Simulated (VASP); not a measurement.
# TiAl3 (I4/mmm) in VASP: further runs

Runs on TiAl3. Level: LDA. Tasks: single point.

Everything below comes from runs of VASP 6.6.1. Logs are shortened: lines on timing, memory, paths and dates and some standing lists are left out, and cuts for length are marked.

### 1 The cell of the first run

The structure is tetragonal, space group I4/mmm (No. 139). The conventional cell has a = 3.879 Å, b = 3.879 Å, c = 8.479 Å, α = 90.00°, β = 90.00°, γ = 90.00°. Ti (site symmetry 4/mmm) has 12 Al at 2.74 to 2.87 Å within 3.6 Å. Within 3.6 Å of Al (site symmetry 4/mmm) lie 4 Ti at 2.74 Å and 8 Al at 2.87 Å. Within 3.6 Å of Al (site symmetry -4m2) lie 8 Al at 2.74 to 2.87 Å and 4 Ti at 2.87 Å.

### 2 Single point, LDA (15.95 Å³/atom)

The input, INCAR:

```
SYSTEM = TiAl3
PREC     = Accurate       ! precision mode
ENCUT    = 520            ! plane-wave cutoff, eV
EDIFF    = 1E-6           ! SCF threshold, eV
ISMEAR   = 0              ! smearing method
SIGMA    = 0.15           ! smearing width, eV
LREAL    = .False.        ! projectors in reciprocal space
LASPH    = .True.         ! aspherical terms in the spheres
NELM     = 80             ! most SCF steps
ALGO     = Fast           ! electronic algorithm
ISIF     = 2              ! what is computed and relaxed
LWAVE    = .False.        ! write WAVECAR
LCHARG   = .False.        ! write CHGCAR
GGA      = CA             ! functional
NBANDS   = 18             ! bands
```

The input, KPOINTS:

```
regular mesh
0
Gamma
  16 16 16
  0 0 0
```

The input, POSCAR:

```
TiAl3
1.0
   -1.9395503401      1.9395503401      4.2396630885
    1.9395503401     -1.9395503401      4.2396630885
    1.9395503401      1.9395503401     -4.2396630885
Ti Al
1 3
Direct
    0.0000000000      0.0000000000      0.0000000000
    0.5000000000      0.5000000000      0.0000000000
    0.7500000000      0.2500000000      0.5000000000
    0.2500000000      0.7500000000      0.5000000000
```

Potentials or basis: VASP PAW LDA potentials, release 64 (Ti_sv, Al).

On the command line:

```sh
> cat potpaw_LDA.64/Ti_sv/POTCAR potpaw_LDA.64/Al/POTCAR > POTCAR
> mpirun -np 1 vasp_std > vasp.out
```

OUTCAR:

```text
SYSTEM = TiAl3
   PREC = Accurate
   ENCUT = 520
   EDIFF = 1E-6
   ISMEAR = 0
   LREAL = .False.
   LASPH = .True.
   NELM = 80
   ISIF = 2
   GGA = CA

 ion  position               nearest neighbor table
   1  0.000  0.000  0.000-   2 2.74   2 2.74   2 2.74   2 2.74   4 2.87   3 2.87   4 2.87   4 2.87
                             3 2.87   3 2.87   4 2.87   3 2.87
   2  0.500  0.500  0.000-   1 2.74   1 2.74   1 2.74   1 2.74   4 2.87   3 2.87   4 2.87   3 2.87
                             4 2.87   4 2.87   3 2.87   3 2.87
   3  0.750  0.250  0.500-   4 2.74   4 2.74   4 2.74   4 2.74   2 2.87   1 2.87   2 2.87   1 2.87
                             2 2.87   2 2.87   1 2.87   1 2.87
   4  0.250  0.750  0.500-   3 2.74   3 2.74   3 2.74   3 2.74   2 2.87   1 2.87   2 2.87   2 2.87
                             1 2.87   1 2.87   2 2.87   1 2.87

  LATTYP: Found a body centered tetragonal cell.
 ALAT       =     3.8791006802
 C/A-ratio  =     2.1859000000

  Lattice vectors:

 A1 = (  -1.9395503401,   1.9395503401,   4.2396630885)
 A2 = (   1.9395503401,  -1.9395503401,   4.2396630885)
 A3 = (   1.9395503401,   1.9395503401,  -4.2396630885)

Analysis of symmetry for initial positions (statically):
=====================================================================
 Subroutine PRICEL returns:
 Original cell was already a primitive cell.

 Routine SETGRP: Setting up the symmetry group for a
 body centered tetragonal supercell.

 Subroutine GETGRP returns: Found 16 space group operations
 (whereof 16 operations were pure point group operations)
 out of a pool of 16 trial point group operations.

The static configuration has the point symmetry D_4h.

Analysis of symmetry for dynamics (positions and initial velocities):
=====================================================================
 Subroutine PRICEL returns:
 Original cell was already a primitive cell.

 Routine SETGRP: Setting up the symmetry group for a
 body centered tetragonal supercell.

 Subroutine GETGRP returns: Found 16 space group operations
 (whereof 16 operations were pure point group operations)
 out of a pool of 16 trial point group operations.

The dynamic configuration has the point symmetry D_4h.

 Subroutine INISYM returns: Found 16 space group operations
 (whereof 16 operations are pure point group operations),
 and found     1 'primitive' translations

----------------------------------------------------------------------------------------

                                     Primitive cell

  volume of cell :      63.7960

  direct lattice vectors                    reciprocal lattice vectors
    -1.939550340  1.939550340  4.239663089     0.000000000  0.257791711  0.117933899
     1.939550340 -1.939550340  4.239663089     0.257791711  0.000000000  0.117933899
     1.939550340  1.939550340 -4.239663089     0.257791711  0.257791711  0.000000000

  length of vectors
     5.049599405  5.049599405  5.049599405     0.283487161  0.283487161  0.364572533

  position of ions in fractional coordinates (direct lattice)
     0.000000000  0.000000000  0.000000000
     0.500000000  0.500000000  0.000000000
     0.750000000  0.250000000  0.500000000
     0.250000000  0.750000000  0.500000000

  ion indices of the primitive-cell ions
   primitive index   ion index
                 1           1
                 2           2
                 3           3
                 4           4

----------------------------------------------------------------------------------------

 KPOINTS: regular mesh

Automatic generation of k-mesh.
 Grid dimensions read from file:
 generate k-points for:   16   16   16

 Generating k-lattice:

  Cartesian coordinates                     Fractional coordinates (reciprocal lattice)
     0.000000000  0.016111982  0.007370869     0.062500000  0.000000000  0.000000000
     0.016111982  0.000000000  0.007370869     0.000000000  0.062500000  0.000000000
     0.016111982  0.016111982  0.000000000     0.000000000  0.000000000  0.062500000

  Length of vectors
     0.017717948  0.017717948  0.022785783

  Shift w.r.t. Gamma in fractional coordinates (k-lattice)
     0.000000000  0.000000000  0.000000000

 Subroutine IBZKPT returns following result:
 ===========================================

 Found    349 irreducible k-points:

 Following reciprocal coordinates:
            Coordinates               Weight
  0.000000  0.000000  0.000000      1.000000
  0.062500  0.000000  0.000000      8.000000
  0.125000  0.000000  0.000000      8.000000
  0.187500  0.000000  0.000000      8.000000
  0.250000  0.000000  0.000000      8.000000
  0.312500  0.000000 -0.000000      8.000000
[... 16 lines left out ...]
 -0.125000  0.062500  0.000000     16.000000
 -0.062500  0.062500  0.000000      4.000000
 [... further k-points ...]
   k-points           NKPTS =    349   k-points in BZ     NKDIM =    349   number of bands    NBANDS=     18
   number of dos      NEDOS =    301   number of ions     NIONS =      4
   total plane-waves  NPLWV =  64000
   dimension x,y,z NGX =    40 NGY =   40 NGZ =   40
   dimension x,y,z NGXF=    80 NGYF=   80 NGZF=   80
   ions per type =               1   3
   NGX,Y,Z   is equivalent  to a cutoff of  13.17, 13.17, 13.17 a.u.
   NGXF,Y,Z  is equivalent  to a cutoff of  26.34, 26.34, 26.34 a.u.
 SYSTEM =  TiAl3
   PREC   = accura    normal or accurate (medium, high low for compatibility)
   ISTART =      0    job   : 0-new  1-cont  2-samecut
   ICHARG =      2    charge: 1-file 2-atom 10-const
   ISPIN  =      1    spin polarized calculation?
   LNONCOLLINEAR =      F non collinear calculations
   LSORBIT =      F    spin-orbit coupling
   LASPH  =      T    aspherical Exc in radial PAW
   ENCUT  =  520.0 eV  38.22 Ry    6.18 a.u.   9.39  9.39  9.39*2*pi/ulx,y,z
   NELM   =     80;   NELMIN=  2; NELMDL= -5     # of ELM steps
   EDIFF  = 0.1E-05   stopping-criterion for ELM
   LREAL  =      F    real-space projection
   EDIFFG = 0.1E-04   stopping-criterion for IOM
   NSW    =      0    number of steps for IOM
   IBRION =     -1    ionic relax: 0-MD 1-quasi-New 2-CG
   NFREE  =      0    steps in history (QN), initial steepest desc. (CG)
   ISIF   =      2    stress and relaxation
   ISYM   =      2    0-nonsym 1-usesym 2-fastsym
   POTIM  = 0.5000    time-step for ionic-motion
   TEBEG  =    0.0;   TEEND  =   0.0 temperature during run
   PSTRESS=    0.0 pullay stress
   NELECT =      21.0000    total number of electrons
   NUPDOWN=      -1.0000    fix difference up-down
   EMIN   =  10.00;   EMAX   =-10.00  energy-range for DOS
   EFERMI =   0.00;   METHOD = LEGACY
   ISMEAR =     0;   SIGMA  =   0.15  broadening in eV -4-tet -1-fermi 0-gaus
   EFERMI_NEDOS =   21; number of points for ismear=-14 and -15
   IALGO  =     68    algorithm
   IMIX   =      4    mixing-type and parameters
     AMIX     =   0.40;   BMIX     =  1.00
     AMIX_MAG =   1.60;   BMIX_MAG =  1.00
  volume/ion in A,a.u.               =      15.95       107.63
  Fermi-wavevector in a.u.,A,eV,Ry     =   1.130360  2.136071 17.384351  1.277714
  Thomas-Fermi vector in A             =   2.267056
   LORBIT       =      0    0 simple, 1 ext, 2 COOP (PROOUT), +10 PAW based schemes
   GGA     = CA    functional components
   LHFCALC =     F    Hartree Fock is set to
   AEXX    =    0.0000 exact exchange contribution
   IVDW    =     0    specifies the selected vdW correction
   LEPSILON=     F    determine dielectric tensor
   LRPA    =     F    only Hartree local field effects (RPA)
 non-spin polarized calculation
 RMM-DIIS sequential band-by-band and
 Gauss-broadening in eV      SIGMA  =   0.15
  energy-cutoff  :      520.00
  volume of cell :       63.80
 maximum number of plane-waves:      1744
 NGX is ok and might be reduce to    40

 number of electron      20.9999999 magnetization

 Free energy of the ion-electron system (eV)
  ---------------------------------------------------
  ext. energy  EPLUGINS =         0.00000000
  ---------------------------------------------------
  free energy    TOTEN  =       -22.73289101 eV

  energy without entropy =      -22.71116642  energy(sigma->0) =      -22.72202872

 E-fermi :   7.9423     XC(G=0): -10.9050

 val. band max:        7.9405346935   @ k =  -0.3750  -0.3750   0.1875
 cond. band min:       7.9451228012   @ k =  -0.2500  -0.3750   0.2500
 fundamental gap:      0.0045881076
 Fermi energy:         7.9422824867

 k-point     1 :       0.0000    0.0000    0.0000
  band No.  band energies     occupation
      1     -47.8636      2.00000
      2     -24.5677      2.00000
      3     -24.5677      2.00000
      4     -24.4769      2.00000
      5      -2.0330      2.00000
      6       5.2769      2.00000
[... 10 lines left out ...]
     17      11.7143      0.00000
     18      11.7769      0.00000

 k-point     2 :       0.0625    0.0000    0.0000
  band No.  band energies     occupation
      1     -47.8635      2.00000
      2     -24.5686      2.00000
      3     -24.5676      2.00000
      4     -24.4769      2.00000
      5      -1.9852      2.00000
      6       5.0219      2.00000
[... 10 lines left out ...]
     17      11.7857      0.00000
     18      12.0116      0.00000

 k-point     3 :       0.1250    0.0000    0.0000
  band No.  band energies     occupation
      1     -47.8634      2.00000
      2     -24.5713      2.00000
      3     -24.5674      2.00000
      4     -24.4768      2.00000
      5      -1.8424      2.00000
      6       4.6681      2.00000
[... 10 lines left out ...]
     17      11.8379      0.00000
     18      12.6670      0.00000

 k-point     4 :       0.1875    0.0000    0.0000
  band No.  band energies     occupation
      1     -47.8632      2.00000
      2     -24.5752      2.00000
      3     -24.5672      2.00000
      4     -24.4766      2.00000
      5      -1.6062      2.00000
      6       4.2665      2.00000
[... 375 lines left out ...]
      4     -24.4765      2.00000
      5      -1.6074      2.00000
      6       4.5561      2.00000
[... 10 lines left out ...]
     17      12.0439      0.00000
     18      13.2947      0.00000

 k-point    23 :      -0.1250    0.0625    0.0000
  band No.  band energies     occupation
      1     -47.8634      2.00000
      2     -24.5712      2.00000
      3     -24.5683      2.00000
      4     -24.4766      2.00000
      5      -1.8274      2.00000
      6       5.0295      2.00000
[... 10 lines left out ...]
     17      11.9226      0.00000
     18      12.7204      0.00000

 k-point    24 :      -0.0625    0.0625    0.0000
  band No.  band energies     occupation
      1     -47.8635      2.00000
      2     -24.5686      2.00000
      3     -24.5684      2.00000
      4     -24.4768      2.00000
      5      -1.9538      2.00000
      6       5.3418      2.00000
[... 10 lines left out ...]
     17      11.8301      0.00000
     18      12.1191      0.00000

 [... further k-points ...]
[... 5 lines left out ...]
  --------------------------------------------------------------------------------------
  -------------------------------------------------------------------------------------
  Total       -2.7719622     -2.7719622     -0.9049935      0.0000000      0.0000000      0.0000000
  in kB      -69.6152576    -69.6152576    -22.7280718      0.0000000      0.0000000      0.0000000
  external PRESSURE =     -53.9861957 kB  Pullay stress =       0.0000000 kB

 VOLUME and BASIS-vectors are now :
 -----------------------------------------------------------------------------
  energy-cutoff  :      520.00
  volume of cell :       63.80
      direct lattice vectors                 reciprocal lattice vectors
    -1.939550340  1.939550340  4.239663089     0.000000000  0.257791711  0.117933899
     1.939550340 -1.939550340  4.239663089     0.257791711  0.000000000  0.117933899
     1.939550340  1.939550340 -4.239663089     0.257791711  0.257791711  0.000000000

 POSITION                                       TOTAL-FORCE (eV/Angst)
 -----------------------------------------------------------------------------------
      0.00000      0.00000      0.00000         0.000000      0.000000     -0.000000
      0.00000      0.00000      4.23966         0.000000      0.000000     -0.000000
      0.00000      1.93955      2.11983         0.000000     -0.000000      0.000000
      1.93955      0.00000      2.11983        -0.000000     -0.000000     -0.000000
 -----------------------------------------------------------------------------------
    total drift:                               -0.000000     -0.000000     -0.000000

  FREE ENERGIE OF THE ION-ELECTRON SYSTEM (eV)
  ---------------------------------------------------
  free  energy   TOTEN  =       -22.7328910140 eV

  energy  without entropy=      -22.7111664201  energy(sigma->0) =      -22.72202872
```

Wall time 22 min (1 thread of AMD EPYC 7R13 (Zen 3), shared host); peak memory 0.46 GiB.

What came out:

```
Free energy            : -22.7329 eV
Pressure               : -5.4 GPa
Band gap on the k mesh : zero (an odd number of electrons rules out a gap without spin polarisation)
```

Stress tensor (GPa, compression positive):
```
-6.96  0.00  0.00
 0.00 -6.96  0.00
 0.00  0.00 -2.27
```

Levels at points of the mesh, in eV from the Fermi level:
| k point | band 9 | band 10 | band 11 | band 12 | band 13 | band 14 |
| --- | --- | --- | --- | --- | --- | --- |
| (0.00, 0.00, 0.00) | -1.29 | -1.29 | 0.77 | 1.62 | 1.62 | 2.13 |
| (0.50, 0.00, 0.00) | -1.12 | -0.20 | 0.43 | 1.65 | 1.96 | 2.66 |
| (0.50, 0.50, 0.00) | -2.68 | -2.12 | -0.92 | 1.64 | 1.78 | 2.81 |
| (0.50, 0.50, 0.50) | -1.03 | -0.22 | 0.66 | 0.66 | 0.90 | 3.07 |

Caveat: the cell stands under tension.

(Part 1 of 2 ends here.)
